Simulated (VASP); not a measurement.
The system is CoSn2.

```
Co Sn
1.0
    -3.18250    3.18250    2.72850
     3.18250   -3.18250    2.72850
     3.18250    3.18250   -2.72850
Co Sn
2 4
Direct
  0.25000 0.25000 0.00000
  0.75000 0.75000 0.00000
  0.65800 0.15800 0.81600
  0.15800 0.34200 0.50000
  0.34200 0.84200 0.18400
  0.84200 0.65800 0.50000
```

Base run:

| Property | Result |
| --- | --- |
| Program | VASP 6.6.1 |
| Functional | PBEsol |
| Potentials or basis | VASP PAW PBE potentials, release 64 (Co, Sn_d) |
| Cutoff | 520 eV |
| k mesh | 8 × 8 × 8 |
| Occupations | fermi-dirac, width 0.5 eV |
| Spin | no spin polarisation |

Its results: band gap on the k mesh zero (bands 37 and 38 overlap by 1.51 eV); pressure 0.5 GPa; largest force 0.800 eV/Å.

Question: The run is repeated on the same cell with these changes: occupations from fermi-dirac, width 0.5 eV to methfessel-paxton, width 0.05 eV. What comes out?

Answer: Band gap on the k mesh zero (bands 37 and 38 overlap by 1.40 eV); pressure -4.2 GPa; largest force 0.884 eV/Å.

Caveats: the PAW data sets were made with another functional, which shifts forces and pressure a little; spin-orbit coupling is left out, which moves the levels of the heavy elements; the run has no spin polarisation; so wide a smearing shifts energies and pressures (at least some runs); the cell stands under tension (at least some runs).

Run times: two timed runs behind this (PBEsol single point; inputs of 6 atoms) took 3 min of wall time each, on one MPI rank of Intel Xeon 6975P-C (Granite Rapids). Launch command: `mpirun -np 1 vasp_std > vasp.out`. The hosts were shared with other jobs.
